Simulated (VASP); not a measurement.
# Cr (Cmce) in VASP: further runs

Cr is run at these levels: PBEsol; tasks: relaxation of cell and atoms, single point.

Everything below comes from runs of VASP 6.6.1. Logs are shortened: lines on timing, memory, paths and dates and some standing lists are left out, and cuts for length are marked.

## (1) The cell of the first run

The structure is orthorhombic, space group Cmce (No. 64). Conventional cell: a = 4.020 Å, b = 6.814 Å, c = 4.026 Å, α = 90.00°, β = 90.00°, γ = 90.00°. Within 2.9 Å of Cr (site symmetry m) lie 7 Cr at 2.17 to 2.49 Å.

## (2) Relaxation of cell and atoms, PBEsol

Contents of INCAR:

```
SYSTEM = Cr
PREC = Accurate ; ENCUT = 600
EDIFF = 1E-6 ; ISMEAR = 0
SIGMA = 0.1 ; LREAL = .False.
LASPH = .True. ; NELM = 80
ALGO = Normal ; ISIF = 3
LWAVE = .False. ; LCHARG = .False.
GGA = PS ; IBRION = 2
NSW = 90 ; EDIFFG = -0.04
```

Contents of KPOINTS:

```
Automatic mesh
0
Gamma
  6 6 4
  0 0 0
```

Contents of POSCAR:

```
Cr
1.0
    2.0102088612     -3.4069312307      0.0000000000
    2.0102088612      3.4069312307      0.0000000000
    0.0000000000      0.0000000000      4.0257655634
Cr
4
Direct
    0.1525000000      0.8475000000      0.0785000000
    0.6525000000      0.3475000000      0.4215000000
    0.8475000000      0.1525000000      0.9215000000
    0.3475000000      0.6525000000      0.5785000000
```

Potentials or basis: VASP PAW PBE potentials, release 64 (Cr_pv).

Run with:

```sh
cat potpaw_PBE.64/Cr_pv/POTCAR > POTCAR
mpirun -np 1 vasp_std > vasp.out
```

OUTCAR:

```text
SYSTEM = Cr
   PREC = Accurate
   ENCUT = 600
   EDIFF = 1E-6
   ISMEAR = 0
   LREAL = .False.
   LASPH = .True.
   NELM = 80
   ISIF = 3
   GGA = PS
   IBRION = 2
   NSW = 90
   EDIFFG = -0.04

 ion  position               nearest neighbor table
   1  0.153  0.847  0.078-   3 2.17   4 2.41   4 2.41   2 2.44   2 2.44   3 2.49   3 2.49
   2  0.653  0.347  0.422-   4 2.17   3 2.41   3 2.41   1 2.44   1 2.44   4 2.49   4 2.49
   3  0.847  0.153  0.922-   1 2.17   2 2.41   2 2.41   4 2.44   4 2.44   1 2.49   1 2.49
   4  0.347  0.653  0.578-   2 2.17   1 2.41   1 2.41   3 2.44   3 2.44   2 2.49   2 2.49

  LATTYP: Found a base centered orthorhombic cell.
 ALAT       =     4.0204177224
 B/A-ratio  =     1.6948145521
 C/A-ratio  =     1.0013301705

  Lattice vectors:

 A1 = (   2.0102088612,  -3.4069312307,   0.0000000000)
 A2 = (   2.0102088612,   3.4069312307,   0.0000000000)
 A3 = (   0.0000000000,   0.0000000000,   4.0257655634)

Analysis of symmetry for initial positions (statically):
=====================================================================
 Subroutine PRICEL returns:
 Original cell was already a primitive cell.

 Routine SETGRP: Setting up the symmetry group for a
 base centered orthorhombic supercell.

 Subroutine GETGRP returns: Found  8 space group operations
 (whereof  4 operations were pure point group operations)
 out of a pool of  8 trial point group operations.

The static configuration has the point symmetry C_2h.
 The point group associated with its full space group is D_2h.

Analysis of symmetry for dynamics (positions and initial velocities):
=====================================================================
 Subroutine PRICEL returns:
 Original cell was already a primitive cell.

 Routine SETGRP: Setting up the symmetry group for a
 base centered orthorhombic supercell.

 Subroutine GETGRP returns: Found  8 space group operations
 (whereof  4 operations were pure point group operations)
 out of a pool of  8 trial point group operations.

The dynamic configuration has the point symmetry C_2h.
 The point group associated with its full space group is D_2h.

 Subroutine INISYM returns: Found  8 space group operations
 (whereof  4 operations are pure point group operations),
 and found     1 'primitive' translations

----------------------------------------------------------------------------------------

                                     Primitive cell

  volume of cell :      55.1421

  direct lattice vectors                    reciprocal lattice vectors
     2.010208861 -3.406931231  0.000000000     0.248730373 -0.146759640  0.000000000
     2.010208861  3.406931231  0.000000000     0.248730373  0.146759640  0.000000000
     0.000000000  0.000000000  4.025765563     0.000000000  0.000000000  0.248399959

  length of vectors
     3.955770478  3.955770478  4.025765563     0.288799568  0.288799568  0.248399959

  position of ions in fractional coordinates (direct lattice)
     0.152500000  0.847500000  0.078500000
     0.652500000  0.347500000  0.421500000
     0.847500000  0.152500000  0.921500000
     0.347500000  0.652500000  0.578500000

  ion indices of the primitive-cell ions
   primitive index   ion index
                 1           1
                 2           2
                 3           3
                 4           4

----------------------------------------------------------------------------------------

 KPOINTS: Automatic mesh

Automatic generation of k-mesh.
 Grid dimensions read from file:
 generate k-points for:    6    6    4

 Generating k-lattice:

  Cartesian coordinates                     Fractional coordinates (reciprocal lattice)
     0.041455062 -0.024459940  0.000000000     0.166666667  0.000000000  0.000000000
     0.041455062  0.024459940  0.000000000     0.000000000  0.166666667  0.000000000
     0.000000000  0.000000000  0.062099990     0.000000000  0.000000000  0.250000000

  Length of vectors
     0.048133261  0.048133261  0.062099990

  Shift w.r.t. Gamma in fractional coordinates (k-lattice)
     0.000000000  0.000000000  0.000000000

 Subroutine IBZKPT returns following result:
 ===========================================

 Found     39 irreducible k-points:

 Following reciprocal coordinates:
            Coordinates               Weight
  0.000000  0.000000  0.000000      1.000000
  0.166667 -0.000000  0.000000      4.000000
  0.333333 -0.000000  0.000000      4.000000
  0.500000  0.000000  0.000000      2.000000
  0.166667  0.166667  0.000000      2.000000
  0.333333  0.166667  0.000000      4.000000
[... 16 lines left out ...]
  0.333333  0.333333  0.250000      4.000000
  0.500000  0.333333  0.250000      8.000000
 [... further k-points ...]
   k-points           NKPTS =     39   k-points in BZ     NKDIM =     39   number of bands    NBANDS=     28
   number of dos      NEDOS =    301   number of ions     NIONS =      4
   total plane-waves  NPLWV =  32768
   dimension x,y,z NGX =    32 NGY =   32 NGZ =   32
   dimension x,y,z NGXF=    64 NGYF=   64 NGZF=   64
   ions per type =               4
   NGX,Y,Z   is equivalent  to a cutoff of  13.45, 13.45, 13.21 a.u.
   NGXF,Y,Z  is equivalent  to a cutoff of  26.90, 26.90, 26.43 a.u.
 SYSTEM =  Cr
   PREC   = accura    normal or accurate (medium, high low for compatibility)
   ISTART =      0    job   : 0-new  1-cont  2-samecut
   ICHARG =      2    charge: 1-file 2-atom 10-const
   ISPIN  =      1    spin polarized calculation?
   LNONCOLLINEAR =      F non collinear calculations
   LSORBIT =      F    spin-orbit coupling
   LASPH  =      T    aspherical Exc in radial PAW
   ENCUT  =  600.0 eV  44.10 Ry    6.64 a.u.   7.90  7.90  8.04*2*pi/ulx,y,z
   NELM   =     80;   NELMIN=  2; NELMDL= -5     # of ELM steps
   EDIFF  = 0.1E-05   stopping-criterion for ELM
   LREAL  =      F    real-space projection
   EDIFFG = -.4E-01   stopping-criterion for IOM
   NSW    =     90    number of steps for IOM
   IBRION =      2    ionic relax: 0-MD 1-quasi-New 2-CG
   NFREE  =      1    steps in history (QN), initial steepest desc. (CG)
   ISIF   =      3    stress and relaxation
   ISYM   =      2    0-nonsym 1-usesym 2-fastsym
   POTIM  = 0.5000    time-step for ionic-motion
   TEBEG  =    0.0;   TEEND  =   0.0 temperature during run
   PSTRESS=    0.0 pullay stress
   NELECT =      48.0000    total number of electrons
   NUPDOWN=      -1.0000    fix difference up-down
   EMIN   =  10.00;   EMAX   =-10.00  energy-range for DOS
   EFERMI =   0.00;   METHOD = LEGACY
   ISMEAR =     0;   SIGMA  =   0.10  broadening in eV -4-tet -1-fermi 0-gaus
   EFERMI_NEDOS =   21; number of points for ismear=-14 and -15
   IALGO  =     38    algorithm
   IMIX   =      4    mixing-type and parameters
     AMIX     =   0.40;   BMIX     =  1.00
     AMIX_MAG =   1.60;   BMIX_MAG =  1.00
  volume/ion in A,a.u.               =      13.79        93.03
  Fermi-wavevector in a.u.,A,eV,Ry     =   1.563127  2.953882 33.244008  2.443366
  Thomas-Fermi vector in A             =   2.665944
   LORBIT       =      0    0 simple, 1 ext, 2 COOP (PROOUT), +10 PAW based schemes
   GGA     = PS    functional components
   LHFCALC =     F    Hartree Fock is set to
   AEXX    =    0.0000 exact exchange contribution
   IVDW    =     0    specifies the selected vdW correction
   LEPSILON=     F    determine dielectric tensor
   LRPA    =     F    only Hartree local field effects (RPA)
 conjugate gradient relaxation of ions
 non-spin polarized calculation
 Gauss-broadening in eV      SIGMA  =   0.10
  energy-cutoff  :      600.00
  volume of cell :       55.14
 maximum number of plane-waves:      1860
   NGX = 15   NGY = 15   NGZ = 17

--------------------------------------- Ionic step        1  -------------------------------------------

 number of electron      48.0000002 magnetization

 Free energy of the ion-electron system (eV)
  ---------------------------------------------------
  ext. energy  EPLUGINS =         0.00000000
  ---------------------------------------------------
  free energy    TOTEN  =       -36.62648982 eV

  energy without entropy =      -36.60782892  energy(sigma->0) =      -36.61715937

------------------------ aborting loop because EDIFF is reached ----------------------------------------

  FORCE on cell =-STRESS in cart. coord.  units (eV):
  Direction    XX          YY          ZZ          XY          YZ          ZX
  --------------------------------------------------------------------------------------
  -------------------------------------------------------------------------------------
  Total       -3.6702879     -0.1027987     -5.2616019      0.0000000     -0.0000000      0.0000000
  in kB     -106.6418556     -2.9868623   -152.8781946      0.0000000     -0.0000000      0.0000000
  external PRESSURE =     -87.5023042 kB  Pullay stress =       0.0000000 kB
[... 95 lines left out ...]
  FREE ENERGIE OF THE ION-ELECTRON SYSTEM (eV)
  ---------------------------------------------------
  free  energy   TOTEN  =       -36.8452234304 eV

  energy  without entropy=      -36.8281080118  energy(sigma->0) =      -36.83666572

 E-fermi :   9.3959     XC(G=0): -13.1615

 val. band max:        9.3942419804   @ k =   0.5000   0.3333   0.2500
 cond. band min:       9.4065125007   @ k =   0.5000   0.0000   0.0000
 fundamental gap:      0.0122705203
 Fermi energy:         9.3958979896

 k-point     1 :       0.0000    0.0000    0.0000
  band No.  band energies     occupation
      1     -34.0763      2.00000
      2     -33.6363      2.00000
      3     -33.6063      2.00000
      4     -33.5497      2.00000
      5     -33.5452      2.00000
      6     -33.2526      2.00000
[... 733 lines left out ...]
     27       9.8784      0.00000
     28       9.9752      0.00000

 [... further k-points ...]

[... ionic steps 4 to 28 ...]

--------------------------------------- Ionic step       29  -------------------------------------------

 number of electron      48.0000003 magnetization

------------------------ aborting loop because EDIFF is reached ----------------------------------------

  FORCE on cell =-STRESS in cart. coord.  units (eV):
  Direction    XX          YY          ZZ          XY          YZ          ZX
  --------------------------------------------------------------------------------------
  -------------------------------------------------------------------------------------
  Total       -0.0313092     -0.0553946      0.1247344      0.0000000     -0.0000000      0.0000000
  in kB       -1.0830561     -1.9162240      4.3148405      0.0000000     -0.0000000      0.0000000
  external PRESSURE =       0.4385201 kB  Pullay stress =       0.0000000 kB
[... 61 lines left out ...]
  energy  without entropy=      -38.9238816877  energy(sigma->0) =      -38.93285059

--------------------------------------- Ionic step       31  -------------------------------------------

 number of electron      48.0000002 magnetization

 Free energy of the ion-electron system (eV)
  ---------------------------------------------------
  ext. energy  EPLUGINS =         0.00000000
  ---------------------------------------------------
  free energy    TOTEN  =       -38.94223357 eV

  energy without entropy =      -38.92424227  energy(sigma->0) =      -38.93323792

 E-fermi :  10.7639     XC(G=0): -13.7547

 val. band max:       10.7611743270   @ k =   0.3333   0.1667   0.0000
 cond. band min:      10.7908966104   @ k =   0.3333   0.3333   0.0000
 fundamental gap:      0.0297222834
 Fermi energy:        10.7638888455

 k-point     1 :       0.0000    0.0000    0.0000
  band No.  band energies     occupation
      1     -32.6800      2.00000
      2     -32.5275      2.00000
      3     -32.4745      2.00000
      4     -32.1754      2.00000
      5     -32.0386      2.00000
      6     -31.9293      2.00000
[... 733 lines left out ...]
     27      11.2871      0.00000
     28      11.4379      0.00000

 [... further k-points ...]
[... 5 lines left out ...]
  --------------------------------------------------------------------------------------
  -------------------------------------------------------------------------------------
  Total       -0.0668679     -0.0743029      0.1360399      0.0000000      0.0000000      0.0000000
  in kB       -2.3123637     -2.5694719      4.7044036      0.0000000      0.0000000      0.0000000
  external PRESSURE =      -0.0591440 kB  Pullay stress =       0.0000000 kB
[... 19 lines left out ...]
  FREE ENERGIE OF THE ION-ELECTRON SYSTEM (eV)
  ---------------------------------------------------
  free  energy   TOTEN  =       -38.9422335677 eV

  energy  without entropy=      -38.9242422706  energy(sigma->0) =      -38.93323792

 reached required accuracy - stopping structural energy minimisation
```

Wall time 7.9 min (1 thread of Intel Xeon 6975P-C (Granite Rapids), shared host); peak memory 0.22 GiB.

Results:

* Free energy: -38.9422 eV
* Relaxed volume: 11.58 Å³/atom
* Relaxed cell: a = 4.729 Å, b = 4.729 Å, c = 2.732 Å, α = 90.00°, β = 90.00°, γ = 130.70°
* Space group after relaxing (to 0.05 Å): Fmmm (No. 69)
* Energy gained by relaxing: 578.9 meV/atom
* Ionic steps: 31
* Pressure after relaxing: 0.0 GPa
* Largest force after relaxing: 0.033 eV/Å
* Band gap on the k mesh: zero (band 24 reaches 11.50 eV, above the bottom of band 25 at 10.56 eV)

Forces on the atoms (eV/Å):
```
Cr   0.000 -0.022 -0.024
Cr   0.000 -0.022  0.024
Cr   0.000  0.022  0.024
Cr   0.000  0.022 -0.024
```

Stress tensor (GPa, compression positive):
```
-0.23  0.00  0.00
 0.00 -0.26  0.00
 0.00  0.00  0.47
```

The path:
```
step  energy change (eV)  largest force (eV/Å)  pressure (GPa)  volume (Å³)
   1              0.0000                0.8588           -8.75        55.14
   2             -0.1364                0.9451           15.07        49.30
   3             -0.2187                0.5756            4.74        51.36
   4             -0.3963                0.7055            2.16        51.98
   5             -0.4580                0.9533            0.74        52.51
   6             -0.6170                0.5830           -6.49        53.40
   7             -0.7104                0.6168          -12.21        54.10
   8             -0.9624                0.3875          -22.49        55.22
   9             -0.8578                0.4654          -30.81        56.18
  10             -1.0726                0.2083          -25.94        55.55
  11             -1.0964                0.1946          -26.24        55.53
  12             -1.1614                0.2133          -27.04        55.45
  13             -1.2453                0.3776          -28.14        55.24
  14             -1.3180                0.3742          -27.35        54.83
  15             -1.5218                0.3638          -24.78        53.63
  16             -1.8587                0.3405          -18.57        51.26
  17             -2.1834                0.2735           -0.76        46.73
  18             -2.1853                0.2653            1.22        46.35
  19             -2.2011                0.2248            1.21        46.33
  20             -2.2412                0.1087            1.23        46.27
  21             -2.2901                0.1820            1.56        46.12
  22             -2.2336                0.6576            4.86        45.72
  23             -2.2952                0.3236            2.10        46.04
  24             -2.3067                0.2201           -0.06        46.41
  25             -2.3095                0.1415           -1.66        46.70
  26             -2.3134                0.0797           -0.63        46.47
  27             -2.3141                0.0606            0.03        46.35
  28             -2.3145                0.0563            0.04        46.34
  29             -2.3153                0.0476            0.04        46.32
  30             -2.3153                0.0463            0.12        46.31
  31             -2.3157                0.0325           -0.01        46.33
```

Final structure:
```
Cr
1.0
     1.97244   -4.29826    0.00000
     1.97244    4.29826    0.00000
     0.00000    0.00000    2.73241
Cr
4
Direct
  0.13169 0.86831 0.00212
  0.63169 0.36831 0.49788
  0.86831 0.13169 0.99788
  0.36831 0.63169 0.50212
```

Levels at points of the mesh, in eV from the Fermi level:
```
           k point  band 21  band 22  band 23  band 24  band 25  band 26  band 27  band 28
(0.00, 0.00, 0.00)    -1.75    -1.44    -0.21     0.18     0.85     0.89     1.17     1.25
(0.50, 0.00, 0.00)    -0.69    -0.69    -0.67    -0.67     0.07     0.07     0.40     0.40
(0.50, 0.50, 0.00)    -0.79    -0.45    -0.41    -0.17     0.27     1.02     1.07     1.18
(0.00, 0.00, 0.50)    -1.41    -1.41    -0.48    -0.48     0.62     0.62     0.73     0.73
(0.50, 0.00, 0.50)    -0.32    -0.32     0.20     0.20     0.76     0.76     1.86     1.86
(0.50, 0.50, 0.50)    -1.61    -1.61    -0.51    -0.51    -0.02    -0.02     0.85     0.85
```

Caveat: the k points lie up to 0.57 Å⁻¹ apart in the final cell; the volume moved by over 15 % at a fixed basis, so the end points are rough; the PAW data sets were made with another functional, which shifts forces and pressure a little; the run has no spin polarisation. Spin polarisation is off, so any magnetic state and its effect on volume and gap are missing.

## (3) Single point, PBEsol, collinear spin, ferromagnetic start

Contents of INCAR:

```
SYSTEM = Cr
  PREC = Accurate
  ENCUT = 520
  EDIFF = 1E-7
  ISMEAR = 0
  SIGMA = 0.1
  LREAL = .False.
  LASPH = .True.
  NELM = 150
  ALGO = Normal
  ISIF = 2
  LWAVE = .False.
  LCHARG = .False.
  ISPIN = 2
  MAGMOM = 3 3 3 3
  LORBIT = 11
  LMAXMIX = 4
  GGA = PS
  NBANDS = 36
```

Contents of KPOINTS:

```
regular mesh
0
Gamma
  6 6 4
  0 0 0
```

POSCAR is that of step 2.

Potentials or basis: VASP PAW PBE potentials, release 64 (Cr_pv).

Run with:

```sh
cat potpaw_PBE.64/Cr_pv/POTCAR > POTCAR
mpirun -np 1 vasp_std > vasp.out
```

It took 83 s on 1 thread of Intel Xeon 6975P-C (Granite Rapids), shared host; peak memory 0.24 GiB.

Results (log left out):

| Quantity | Value |
| --- | --- |
| Free energy | -36.6266 eV |
| Pressure | -8.7 GPa |
| Largest force | 0.859 eV/Å |
| Band gap on the k mesh | zero (filled and empty bands overlap) |
| Net moment | 0.00 μB per cell |
| Valence electrons inside the program's atomic spheres | Cr 11.07 |

Forces on the atoms (eV/Å):
```
Cr   0.000 -0.724 -0.463
Cr   0.000 -0.724  0.463
Cr   0.000  0.724  0.463
Cr   0.000  0.724 -0.463
```

Stress tensor (GPa, compression positive):
```
-10.62   0.00   0.00
  0.00  -0.24   0.00
  0.00   0.00 -15.24
```

Levels at points of the mesh, in eV from the Fermi level:
Spin up:
```tsv
k point	band 20	band 21	band 22	band 23	band 24	band 25	band 26	band 27	band 28	band 29
(0.00, 0.00, 0.00)	-1.22	-1.19	-1.13	-0.10	0.07	0.07	0.45	0.59	0.77	1.15
(0.50, 0.00, 0.00)	-1.62	-1.54	-1.54	-0.30	-0.30	0.45	0.45	1.31	1.31	1.58
(0.50, 0.50, 0.00)	-1.33	-0.93	-0.48	-0.40	0.28	0.29	0.85	1.06	1.57	1.99
(0.00, 0.00, 0.50)	-1.75	-0.82	-0.82	0.02	0.02	0.13	0.13	0.46	0.46	1.37
(0.50, 0.00, 0.50)	-1.47	-0.90	-0.90	-0.69	-0.69	0.81	0.81	1.27	1.27	1.64
(0.50, 0.50, 0.50)	-1.97	-1.11	-1.11	-1.10	-1.10	0.51	0.51	0.94	0.94	1.80
```
Spin down:
```tsv
k point	band 22	band 23	band 24	band 25	band 26	band 27
(0.00, 0.00, 0.00)	-1.13	-0.10	0.07	0.07	0.45	0.59
(0.50, 0.00, 0.00)	-1.54	-0.30	-0.30	0.45	0.45	1.31
(0.50, 0.50, 0.00)	-0.48	-0.40	0.28	0.29	0.85	1.06
(0.00, 0.00, 0.50)	-0.82	0.02	0.02	0.13	0.13	0.46
(0.50, 0.00, 0.50)	-0.90	-0.69	-0.69	0.81	0.81	1.27
(0.50, 0.50, 0.50)	-1.11	-1.10	-1.10	0.51	0.51	0.94
```

Caveat: the k points lie up to 0.39 Å⁻¹ apart; the starting moments collapsed, and a magnetic state may lie lower; the PAW data sets were made with another functional, which shifts forces and pressure a little.
